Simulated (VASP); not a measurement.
Input of a VASP 6.6.1 run:

Contents of POSCAR:

```
EuAgP
1.0
    2.3059470000      3.9060510000     -0.1087120000
   -2.1181150000      3.7976060000      0.0575290000
   -0.3047570000     -0.0541720000      8.3791220000
Eu Ag P
2 2 2
Direct
    0.3041740000      0.3237150000      0.7277480000
    0.9697430000      0.0423460000      0.4860110000
    0.5577370000      0.7430430000      0.2411830000
    0.9240870000      0.1037280000      0.9580750000
    0.3202070000      0.3653400000      0.2683790000
    0.7049130000      0.6171790000      0.7655760000
```

Contents of INCAR.step1:

```
SYSTEM = EuAgP
PREC = Accurate ; ENCUT = 520
ISMEAR = -1 ; SIGMA = 0.0345
LREAL = .False. ; LASPH = .True.
NELM = 150 ; ISPIN = 2
MAGMOM = 7 -7 0 0 0 0 ; LMAXMIX = 6
LDAU = .True. ; LDAUTYPE = 2
LDAUL = 3 -1 -1 ; LDAUU = 6.73 0 0
LDAUJ = 0 0 0 ; NBANDS = 46
GGA = PE ; ALGO = Normal
EDIFF = 1E-4 ; LWAVE = .True.
LCHARG = .False.
```

The input INCAR.step2:

```
SYSTEM = EuAgP
PREC = Accurate ; ENCUT = 520
EDIFF = 1E-6 ; ISMEAR = -1
SIGMA = 0.0345 ; LREAL = .False.
LASPH = .True. ; NELM = 150
ALGO = Normal ; ISIF = 2
LWAVE = .False. ; LCHARG = .False.
ISPIN = 2 ; MAGMOM = 7 -7 0 0 0 0
LORBIT = 11 ; LMAXMIX = 6
LDAU = .True. ; LDAUTYPE = 2
LDAUL = 3 -1 -1 ; LDAUU = 6.73 0 0
LDAUJ = 0 0 0 ; LDAUPRINT = 1
METAGGA = R2SCAN ; LMIXTAU = .True.
NBANDS = 46 ; ISTART = 1
```

Contents of KPOINTS:

```
Automatic mesh
0
Gamma
  5 5 2
  0.5 0.5 0.5
```

Potentials or basis: VASP PAW PBE potentials, release 64 (Eu, Ag, P).

The run is started by

```sh
$ cat potpaw_PBE.64/Eu/POTCAR potpaw_PBE.64/Ag/POTCAR potpaw_PBE.64/P/POTCAR > POTCAR
$ cp INCAR.step1 INCAR
$ mpirun -np 1 vasp_std > vasp.out
$ cp INCAR.step2 INCAR
$ mpirun -np 1 vasp_std > vasp.out
```

What does it give for the site moments?

Eu +6.66, -6.67; Ag +0.02, -0.00; P +0.03, -0.02 μB.

Estimate the pressure.

6.4 GPa.

Predict the net moment.

0.00 μB per cell.

Stress tensor (GPa, compression positive):
```
12.46  2.94  0.15
 2.94 10.62 -0.52
 0.15 -0.52 -3.87
```

Caveat: the stress differs along the axes, from -4 to 12 GPa; the antiferromagnetic order is the one typed at the start, and another may lie lower; the PAW data sets were made with another functional, which shifts forces and pressure a little. The state reached can hang on the start; a lower one may exist.

Timing: the r2SCAN+U single point behind this (6 atoms in its input) took 28 min (wall time) on one MPI rank of Intel Xeon 6975P-C (Granite Rapids). The host was shared with other jobs.
